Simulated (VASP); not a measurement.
# InP (Imm2) in VASP: single point with PBE

Aim: the single point of InP with PBE.

Program: VASP 6.6.1. These are calculated values, not measurements. Logs are shortened: lines on timing, memory, paths and dates and some standing lists are left out, and cuts for length are marked.

**1. The cell of the first run**

Symmetry: Imm2, No. 44, orthorhombic system. Conventional cell: a = 4.117 Å, b = 4.394 Å, c = 6.214 Å, α = 90.00°, β = 90.00°, γ = 90.00°. In (site symmetry mm2) has 4 P at 2.61 to 2.66 Å within 3.4 Å. Within 3.4 Å of P (site symmetry mm2) lie 4 In at 2.61 to 2.66 Å.

**2. Single point, PBE**

Contents of INCAR:

```
SYSTEM = InP
ALGO = Normal ; EDIFF = 1E-6
ENCUT = 500 ; GGA = PE
GGA_COMPAT = .FALSE. ; ISIF = 2
ISMEAR = 0 ; LASPH = .TRUE.
LCHARG = .TRUE. ; LELF = .TRUE.
LREAL = .FALSE. ; LVHAR = .TRUE.
LWAVE = .FALSE. ; NBANDS = 26
NELM = 120 ; PREC = Accurate
SIGMA = 0.1
```

Contents of KPOINTS:

```
k-points
0
G
  10 8 10
  0 0 0
```

Contents of POSCAR:

```
InP
1.0
    4.3941958054      0.0000000000      0.0000000000
    0.0000000000      6.2143313050      0.0000000000
    0.0000000000      0.0000000000      4.1166663790
In P
2 2
Direct
    0.0000000000      0.0040848753      0.0000000000
    0.5000000000      0.5040848753      0.5000000000
    0.5000000000      0.2459151247      0.0000000000
    1.0000000000      0.7459151247      0.5000000000
```

Potentials or basis: VASP PAW PBE potentials, release 64 (In_d, P).

The run is started by

```console
$ cat potpaw_PBE.64/In_d/POTCAR potpaw_PBE.64/P/POTCAR > POTCAR
$ mpirun -np 1 vasp_std > vasp.out
```

OUTCAR:

```text
SYSTEM = InP
   EDIFF = 1E-6
   ENCUT = 500
   GGA = PE
   ISIF = 2
   ISMEAR = 0
   LASPH = .TRUE.
   LREAL = .FALSE.
   NELM = 120
   PREC = Accurate

 ion  position               nearest neighbor table
   1  0.000  0.004  0.000-   4 2.61   4 2.61   3 2.66   3 2.66
   2  0.500  0.504  0.500-   3 2.61   3 2.61   4 2.66   4 2.66
   3  0.500  0.246  0.000-   2 2.61   2 2.61   1 2.66   1 2.66
   4  0.000  0.746  0.500-   1 2.61   1 2.61   2 2.66   2 2.66

  LATTYP: Found a simple orthorhombic cell.
 ALAT       =     4.1166663790
 B/A-ratio  =     1.0674160597
 C/A-ratio  =     1.5095542686

  Lattice vectors:

 A1 = (   0.0000000000,   0.0000000000,   4.1166663790)
 A2 = (   4.3941958054,   0.0000000000,   0.0000000000)
 A3 = (   0.0000000000,   6.2143313050,   0.0000000000)

Analysis of symmetry for initial positions (statically):
=====================================================================
 Subroutine PRICEL returns following result:

  LATTYP: Found a body centered orthorhombic cell.
 ALAT       =     4.1166663790
 B/A-ratio  =     1.0674160597
 C/A-ratio  =     1.5095542686

  Lattice vectors:

 A1 = (  -2.1970979027,  -3.1071656525,  -2.0583331895)
 A2 = (   2.1970979027,  -3.1071656525,   2.0583331895)
 A3 = (  -2.1970979027,   3.1071656525,   2.0583331895)

   2 primitive cells build up your supercell.

 Routine SETGRP: Setting up the symmetry group for a
 simple orthorhombic supercell.

 Subroutine GETGRP returns: Found  4 space group operations
 (whereof  4 operations were pure point group operations)
 out of a pool of  8 trial point group operations.

The static configuration has the point symmetry C_2v.

Analysis of symmetry for dynamics (positions and initial velocities):
=====================================================================
 Subroutine PRICEL returns following result:

  LATTYP: Found a body centered orthorhombic cell.
 ALAT       =     4.1166663790
 B/A-ratio  =     1.0674160597
 C/A-ratio  =     1.5095542686

  Lattice vectors:

 A1 = (  -2.1970979027,  -3.1071656525,  -2.0583331895)
 A2 = (   2.1970979027,  -3.1071656525,   2.0583331895)
 A3 = (  -2.1970979027,   3.1071656525,   2.0583331895)

   2 primitive cells build up your supercell.

 Routine SETGRP: Setting up the symmetry group for a
 simple orthorhombic supercell.

 Subroutine GETGRP returns: Found  4 space group operations
 (whereof  4 operations were pure point group operations)
 out of a pool of  8 trial point group operations.

The dynamic configuration has the point symmetry C_2v.

 Subroutine INISYM returns: Found  4 space group operations
 (whereof  4 operations are pure point group operations),
 and found     2 'primitive' translations

----------------------------------------------------------------------------------------

                                     Primitive cell

  volume of cell :      56.2069

  direct lattice vectors                    reciprocal lattice vectors
    -2.197097903 -3.107165652 -2.058333189    -0.227572927 -0.160918360  0.000000000
     2.197097903 -3.107165652  2.058333189     0.000000000 -0.160918360  0.242914997
    -2.197097903  3.107165652  2.058333190    -0.227572927  0.000000000  0.242914997

  length of vectors
     4.326482764  4.326482764  4.326482764     0.278718775  0.291380188  0.332862032

  position of ions in fractional coordinates (direct lattice)
     0.995915125  0.995915125  0.000000000
     0.254084875  0.754084875  0.500000000

  ion indices of the primitive-cell ions
   primitive index   ion index
                 1           1
                 2           3

----------------------------------------------------------------------------------------

 KPOINTS: k-points

Automatic generation of k-mesh.
 Grid dimensions read from file:
 generate k-points for:   10    8   10

 Generating k-lattice:

  Cartesian coordinates                     Fractional coordinates (reciprocal lattice)
     0.022757293  0.000000000  0.000000000     0.100000000  0.000000000  0.000000000
     0.000000000  0.020114795  0.000000000     0.000000000  0.125000000  0.000000000
     0.000000000  0.000000000  0.024291500     0.000000000  0.000000000  0.100000000

  Length of vectors
     0.022757293  0.020114795  0.024291500

  Shift w.r.t. Gamma in fractional coordinates (k-lattice)
     0.000000000  0.000000000  0.000000000

 Subroutine IBZKPT returns following result:
 ===========================================

 Found    180 irreducible k-points:

 Following reciprocal coordinates:
            Coordinates               Weight
  0.000000  0.000000  0.000000      1.000000
  0.100000  0.000000  0.000000      2.000000
  0.200000  0.000000  0.000000      2.000000
  0.300000  0.000000  0.000000      2.000000
  0.400000  0.000000  0.000000      2.000000
  0.500000  0.000000  0.000000      1.000000
[... 16 lines left out ...]
  0.400000  0.375000  0.000000      4.000000
  0.500000  0.375000  0.000000      2.000000
 [... further k-points ...]
   k-points           NKPTS =    180   k-points in BZ     NKDIM =    180   number of bands    NBANDS=     26
   number of dos      NEDOS =    301   number of ions     NIONS =      4
   total plane-waves  NPLWV =  46080
   dimension x,y,z NGX =    32 NGY =   48 NGZ =   30
   dimension x,y,z NGXF=    64 NGYF=   96 NGZF=   60
   ions per type =               2   2
   NGX,Y,Z   is equivalent  to a cutoff of  12.11, 12.84, 12.12 a.u.
   NGXF,Y,Z  is equivalent  to a cutoff of  24.21, 25.68, 24.23 a.u.
 SYSTEM =  InP
   PREC   = accura    normal or accurate (medium, high low for compatibility)
   ISTART =      0    job   : 0-new  1-cont  2-samecut
   ICHARG =      2    charge: 1-file 2-atom 10-const
   ISPIN  =      1    spin polarized calculation?
   LNONCOLLINEAR =      F non collinear calculations
   LSORBIT =      F    spin-orbit coupling
   LASPH  =      T    aspherical Exc in radial PAW
   ENCUT  =  500.0 eV  36.75 Ry    6.06 a.u.   8.01 11.33  7.51*2*pi/ulx,y,z
   NELM   =    120;   NELMIN=  2; NELMDL= -5     # of ELM steps
   EDIFF  = 0.1E-05   stopping-criterion for ELM
   LREAL  =      F    real-space projection
   EDIFFG = 0.1E-04   stopping-criterion for IOM
   NSW    =      0    number of steps for IOM
   IBRION =     -1    ionic relax: 0-MD 1-quasi-New 2-CG
   NFREE  =      0    steps in history (QN), initial steepest desc. (CG)
   ISIF   =      2    stress and relaxation
   ISYM   =      2    0-nonsym 1-usesym 2-fastsym
   POTIM  = 0.5000    time-step for ionic-motion
   TEBEG  =    0.0;   TEEND  =   0.0 temperature during run
   PSTRESS=    0.0 pullay stress
   NELECT =      36.0000    total number of electrons
   NUPDOWN=      -1.0000    fix difference up-down
   EMIN   =  10.00;   EMAX   =-10.00  energy-range for DOS
   EFERMI =   0.00;   METHOD = LEGACY
   ISMEAR =     0;   SIGMA  =   0.10  broadening in eV -4-tet -1-fermi 0-gaus
   EFERMI_NEDOS =   21; number of points for ismear=-14 and -15
   IALGO  =     38    algorithm
   IMIX   =      4    mixing-type and parameters
     AMIX     =   0.40;   BMIX     =  1.00
     AMIX_MAG =   1.60;   BMIX_MAG =  1.00
  volume/ion in A,a.u.               =      28.10       189.65
  Fermi-wavevector in a.u.,A,eV,Ry     =   1.120046  2.116580 17.068548  1.254503
  Thomas-Fermi vector in A             =   2.256690
   LORBIT       =      0    0 simple, 1 ext, 2 COOP (PROOUT), +10 PAW based schemes
   GGA     = PE    functional components
   LHFCALC =     F    Hartree Fock is set to
   AEXX    =    0.0000 exact exchange contribution
   IVDW    =     0    specifies the selected vdW correction
   LEPSILON=     F    determine dielectric tensor
   LRPA    =     F    only Hartree local field effects (RPA)
 non-spin polarized calculation
 Gauss-broadening in eV      SIGMA  =   0.10
  energy-cutoff  :      500.00
  volume of cell :      112.41
 maximum number of plane-waves:      2882
   NGX = 17   NGY = 23   NGZ = 15

 number of electron      35.9999996 magnetization

 Free energy of the ion-electron system (eV)
  ---------------------------------------------------
  ext. energy  EPLUGINS =         0.00000000
  ---------------------------------------------------
  free energy    TOTEN  =       -16.67998630 eV

  energy without entropy =      -16.67973222  energy(sigma->0) =      -16.67985926

 E-fermi :   4.3162     XC(G=0):  -8.8066

 val. band max:        4.2899824743   @ k =   0.0000   0.0000   0.0000
 cond. band min:       4.8815505652   @ k =   0.0000   0.1250   0.0000
 fundamental gap:      0.5915680908
 Fermi energy:         4.3161650007

 k-point     1 :       0.0000    0.0000    0.0000
  band No.  band energies     occupation
      1     -10.0844      2.00000
      2      -9.9684      2.00000
      3      -9.9562      2.00000
      4      -9.9492      2.00000
      5      -9.8953      2.00000
      6      -9.8796      2.00000
[... 18 lines left out ...]
     25      12.1546      0.00000
     26      12.4258      0.00000

 k-point     2 :       0.1000    0.0000    0.0000
  band No.  band energies     occupation
      1     -10.0804      2.00000
      2      -9.9664      2.00000
      3      -9.9546      2.00000
      4      -9.9532      2.00000
      5      -9.8968      2.00000
      6      -9.8834      2.00000
[... 18 lines left out ...]
     25      12.0424      0.00000
     26      12.4652      0.00000

 k-point     3 :       0.2000    0.0000    0.0000
  band No.  band energies     occupation
      1     -10.0695      2.00000
      2      -9.9705      2.00000
      3      -9.9549      2.00000
      4      -9.9502      2.00000
      5      -9.9009      2.00000
      6      -9.8936      2.00000
[... 18 lines left out ...]
     25      11.4858      0.00000
     26      11.7630      0.00000

 k-point     4 :       0.3000    0.0000    0.0000
  band No.  band energies     occupation
      1     -10.0547      2.00000
      2      -9.9869      2.00000
      3      -9.9469      2.00000
      4      -9.9432      2.00000
      5      -9.9075      2.00000
      6      -9.9067      2.00000
[... 18 lines left out ...]
     25      11.0048      0.00000
     26      11.0929      0.00000

 k-point     5 :       0.4000    0.0000    0.0000
  band No.  band energies     occupation
      1     -10.0387      2.00000
      2     -10.0051      2.00000
      3      -9.9381      2.00000
      4      -9.9346      2.00000
      5      -9.9190      2.00000
      6      -9.9158      2.00000
[... 18 lines left out ...]
     25      10.2423      0.00000
     26      10.3295      0.00000

 k-point     6 :       0.5000    0.0000    0.0000
  band No.  band energies     occupation
      1     -10.0224      2.00000
      2     -10.0224      2.00000
      3      -9.9292      2.00000
      4      -9.9292      2.00000
      5      -9.9252      2.00000
      6      -9.9252      2.00000
[... 427 lines left out ...]
 k-point    21 :       0.2000    0.3750    0.0000
  band No.  band energies     occupation
      1     -10.0426      2.00000
      2     -10.0058      2.00000
      3      -9.9371      2.00000
      4      -9.9355      2.00000
      5      -9.9186      2.00000
      6      -9.9128      2.00000
[... 18 lines left out ...]
     25       9.6129      0.00000
     26      10.4526      0.00000

 k-point    22 :       0.3000    0.3750    0.0000
  band No.  band energies     occupation
      1     -10.0351      2.00000
      2     -10.0087      2.00000
      3      -9.9390      2.00000
      4      -9.9361      2.00000
      5      -9.9231      2.00000
      6      -9.9229      2.00000
[... 18 lines left out ...]
     25       9.8568      0.00000
     26       9.9406      0.00000

 k-point    23 :       0.4000    0.3750    0.0000
  band No.  band energies     occupation
      1     -10.0286      2.00000
      2     -10.0153      2.00000
      3      -9.9386      2.00000
      4      -9.9342      2.00000
      5      -9.9309      2.00000
      6      -9.9274      2.00000
[... 18 lines left out ...]
     25      10.3832      0.00000
     26      10.5845      0.00000

 k-point    24 :       0.5000    0.3750    0.0000
  band No.  band energies     occupation
      1     -10.0224      2.00000
      2     -10.0224      2.00000
      3      -9.9358      2.00000
      4      -9.9358      2.00000
      5      -9.9313      2.00000
      6      -9.9313      2.00000
[... 18 lines left out ...]
     25      10.7585      0.00000
     26      10.7585      0.00000

 [... further k-points ...]

------------------------ aborting loop because EDIFF is reached ----------------------------------------

  FORCE on cell =-STRESS in cart. coord.  units (eV):
  Direction    XX          YY          ZZ          XY          YZ          ZX
  --------------------------------------------------------------------------------------
  -------------------------------------------------------------------------------------
  Total       -3.6111819     -2.8804329     -0.0229081      0.0000000      0.0000000      0.0000000
  in kB      -51.4683760    -41.0533750     -0.3264973      0.0000000      0.0000000      0.0000000
  external PRESSURE =     -30.9494161 kB  Pullay stress =       0.0000000 kB

 VOLUME and BASIS-vectors are now :
 -----------------------------------------------------------------------------
  energy-cutoff  :      500.00
  volume of cell :      112.41
      direct lattice vectors                 reciprocal lattice vectors
     4.394195805  0.000000000  0.000000000     0.227572927  0.000000000  0.000000000
     0.000000000  6.214331305  0.000000000     0.000000000  0.160918360  0.000000000
     0.000000000  0.000000000  4.116666379     0.000000000  0.000000000  0.242914997

 POSITION                                       TOTAL-FORCE (eV/Angst)
 -----------------------------------------------------------------------------------
      0.00000      0.02538      0.00000         0.000000     -0.001553     -0.000000
      2.19710      3.13255      2.05833        -0.000000     -0.001553     -0.000000
      2.19710      1.52820      0.00000         0.000000      0.001553      0.000000
      0.00000      4.63536      2.05833         0.000000      0.001553      0.000000
 -----------------------------------------------------------------------------------
    total drift:                                0.000000      0.001271      0.000003

  FREE ENERGIE OF THE ION-ELECTRON SYSTEM (eV)
  ---------------------------------------------------
  free  energy   TOTEN  =       -16.6799862965 eV

  energy  without entropy=      -16.6797322223  energy(sigma->0) =      -16.67985926
```

It took 7.6 min on 1 thread of Oxide Virtual Turin-like, shared host; peak memory 0.47 GiB.

What came out:

| Quantity | Value |
| --- | --- |
| Free energy | -16.6800 eV |
| Pressure | -3.1 GPa |
| Band gap on the k mesh | 0.03 eV |

Stress tensor (GPa, compression positive):
```
-5.15  0.00  0.00
 0.00 -4.11  0.00
 0.00  0.00 -0.03
```

Caveat: the stress differs along the axes, from -5 to -0 GPa; the smearing spreads over this small gap; semilocal functionals underestimate gaps, and a narrow one can read as zero; spin-orbit coupling is left out, which moves the levels of the heavy elements. A k mesh can miss the band edges.

The gap in the log of VASP goes by the Fermi energy; the results here count the filled bands.